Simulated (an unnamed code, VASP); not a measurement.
**One calculation of MgF3, two programs**

```
CELL_PARAMETERS angstrom
2.03975 1.17765 2.95267
-2.03975 1.17765 2.95267
0.00000 -2.35530 2.95267
ATOMIC_POSITIONS crystal
Mg 0.50000 0.50000 0.50000
F 0.00000 0.00000 0.00000
F 0.72201 0.72201 0.72201
F 0.27799 0.27799 0.27799
```

Alike in both runs: functional PBE; k mesh 12 × 12 × 12; occupations gaussian, width 0.1 eV; collinear spin.

The unnamed code relaxed the structure, and its values are those at the end. VASP's run is a single point on that final structure, the one shown.

```csv
,VASP,unnamed code
version,VASP 6.6.1,unnamed code
potentials or method,"VASP PAW PBE potentials, release 64 (Mg, F)","scalar-relativistic, plane waves, PAW"
plane-wave cutoff (eV),520,420
valence electrons in the cell,23,31
```

|  | VASP | unnamed code | unnamed code less VASP |
| --- | --- | --- | --- |
| gap on the k mesh at the Fermi level (eV) | none | none | - |
| pressure (GPa) | -0.6 | 0.0 | +0.65 |
| net moment per atom (μB) | 0.25 | 0.25 | 0.000 |
| size of the moment on the site where the two differ most (μB) | 0.52 | 0.56 | +0.046 |

Site moments also hang on the region over which each program counts them. A gap of «none» marks a metal or a gap that the smearing closes. VASP's potentials hold 23 valence electrons a cell and the unnamed code's 31, so a difference there can come from the potentials and not from the codes.

How long it took:

|  | unnamed code | VASP |
| --- | --- | --- |
| wall time | 5.4 min | not given |
| run on | 1 thread | 1 core |
| processor | Intel Xeon at 2.5 GHz (Skylake/Cascade Lake) | Intel Xeon Platinum 8375C (Ice Lake) |
| launch command | `dft run input.yaml --threads 1 --pin off --max-ram 2560MiB --backend cpu --events-out ev --progress --plain --runs-dir out` | `mpirun -np 1 vasp_std > vasp.out` |

Each time is that of a single run on a host shared with other jobs, which can slow it. The unnamed code's time covers its whole relaxation, of 8 steps. The unnamed code was a development build. These times show the scale of the cost.
